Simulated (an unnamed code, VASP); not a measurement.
**HgTe in VASP and in the unnamed code**

```
Hg Te
1.0
     0.00000    3.18000    3.18000
     3.18000    0.00000    3.18000
     3.18000    3.18000    0.00000
Hg Te
1 1
Cartesian
  0.0000 0.0000 0.0000
  3.1800 3.1800 3.1800
```

Alike in both runs: task relaxation of cell and atoms; functional PBEsol; dispersion D4; k mesh 7 × 7 × 7; occupations fermi-dirac, width 0.05 eV; no spin polarisation.

|  | VASP | unnamed code |
| --- | --- | --- |
| version | VASP 6.6.1 | unnamed code |
| potentials or method | VASP PAW PBE potentials, release 64 (Hg, Te) | unnamed-code PAW |
| plane-wave cutoff (eV) | 600 | 420 |
| valence electrons in the cell | 18 | 36 |

The unnamed code gave:

```
gap on the k mesh at the Fermi level, each at its own relaxed structure (eV) : none
relaxed volume (Å³/atom)                                                     : 26.32
relaxed cell length with the largest relative difference (Å)                 : 4.207
```

Problem. Estimate VASP's values.

Solution. gap on the k mesh at the Fermi level, each at its own relaxed structure (eV): none; relaxed volume (Å³/atom): 26.42; relaxed cell length with the largest relative difference (Å): 4.212.

VASP's potentials were made for PBE, not for PBEsol. A gap of «none» marks a metal or a gap that the smearing closes. VASP's potentials hold 18 valence electrons a cell and the unnamed code's 36, so a difference there can come from the potentials and not from the codes.

Neither program's run includes spin-orbit coupling. Noted on VASP's run: the volume moved by over 15 %. Noted on the unnamed code's run: the volume moved by over 15 %; the plane-wave basis is chosen anew once the cell has moved, so the energies of steps on either side of that aren't comparable.

Cost of the runs:

- unnamed code: 5.1 s of wall time on 2 threads of an Arm Neoverse V2, started by `dft run input.yaml --threads 2 --pin off --max-ram 5632MiB --backend cpu --events-out ev --progress --plain --runs-dir out`.

Each run was timed once on a host shared with other jobs, which can slow it. The unnamed code's time covers its whole relaxation, of 6 steps. The unnamed code was a development build. These times show the scale of the cost.
